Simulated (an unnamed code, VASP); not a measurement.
**AlBSb2 in VASP and in the unnamed code**

File POSCAR:

```
AlBSb2
1.0
    3.9660103293      0.0000000000      0.0000000000
    0.0000000000      3.9660103293      0.0000000000
    0.0000000000      0.0000000000      5.8206666309
B Sb Al
1 2 1
Direct
    0.0000000000      0.0000000000      0.0000000000
    0.0000000000      0.5000000000      0.2148476448
    0.5000000000      0.0000000000      0.7851523552
    0.5000000000      0.5000000000      0.5000000000
```

INCAR.step1

```
SYSTEM = AlBSb2
PREC = Accurate
ENCUT = 620
ISMEAR = -1
SIGMA = 0.02
LREAL = .FALSE.
LASPH = .TRUE.
NELM = 120
NBANDS = 26
GGA = PE
ALGO = Normal
EDIFF = 1E-5
LWAVE = .TRUE.
LCHARG = .FALSE.
GGA_COMPAT = .FALSE.
```

Contents of INCAR.step2:

```
SYSTEM = AlBSb2
PREC = Accurate
ENCUT = 620
EDIFF = 1E-6
ISMEAR = -1
SIGMA = 0.02
LREAL = .FALSE.
LASPH = .TRUE.
NELM = 120
ALGO = Normal
ISIF = 2
LWAVE = .FALSE.
LCHARG = .FALSE.
METAGGA = R2SCAN
LMIXTAU = .TRUE.
NBANDS = 26
ISTART = 1
GGA_COMPAT = .FALSE.
```

KPOINTS

```
Automatic mesh
0
G
  6 6 4
  0 0 0
```

Input for the unnamed code:

```yaml
crystal:
  lattice:
    - [3.9660103293, 0.0, 0.0]
    - [0.0, 3.9660103293, 0.0]
    - [0.0, 0.0, 5.8206666309]
  atoms:
    - { symbol: B, position: [0.0, 0.0, 0.0] }
    - { symbol: Sb, position: [0.0, 0.5, 0.2148476448] }
    - { symbol: Al, position: [0.5, 0.5, 0.5] }
    - { symbol: Sb, position: [0.5, 0.0, 0.7851523552] }
kpoints:
  mp_grid: { grid: [6, 6, 4] }
hamiltonian:
  xc: r2scan
scf:
  occupations: { method: fermi_dirac, width: 0.02 }
  n_extra_bands: 5
output:
  forces: true
  stress: true
  eigenvalues: true
```

Alike in both runs: task single point; functional r2SCAN; k mesh 6 × 6 × 4; occupations fermi-dirac, width 0.02 eV; no spin polarisation.

|  | VASP | unnamed code |
| --- | --- | --- |
| version | VASP 6.6.1 | unnamed code |
| potentials or method | VASP PAW PBE potentials, release 64 (B, Sb_d_GW, Al) | plane waves, PAW |
| plane-wave cutoff (eV) | 620 | 500 |
| valence electrons in the cell | 36 | 36 |

|  | VASP | unnamed code | unnamed code less VASP |
| --- | --- | --- | --- |
| pressure (GPa) | 2.3 | 2.3 | +0.05 |
| rms of the force components (eV/Å) | 0.010 | 0.017 | +0.0070 |

VASP's potentials were made for PBE, not for r2SCAN.

Spin-orbit coupling is off throughout.

Cost of the runs:

|  | VASP | unnamed code |
| --- | --- | --- |
| wall time | not given | 7.5 s |
| run on | 1 core | 2 threads |
| processor | Intel Xeon Platinum 8488C (Sapphire Rapids) | Arm Neoverse V1 |
| launch command | `mpirun -np 1 vasp_std > vasp.out` | `dft run input.yaml --threads 2 --pin off --max-ram 2764MiB --backend cpu --events-out ev --progress --plain --runs-dir out` |

Each time is that of a single run on a shared host, so it is rough. A run may also have computed things that aren't shown. The unnamed code was a development build. These times show the scale of the cost.
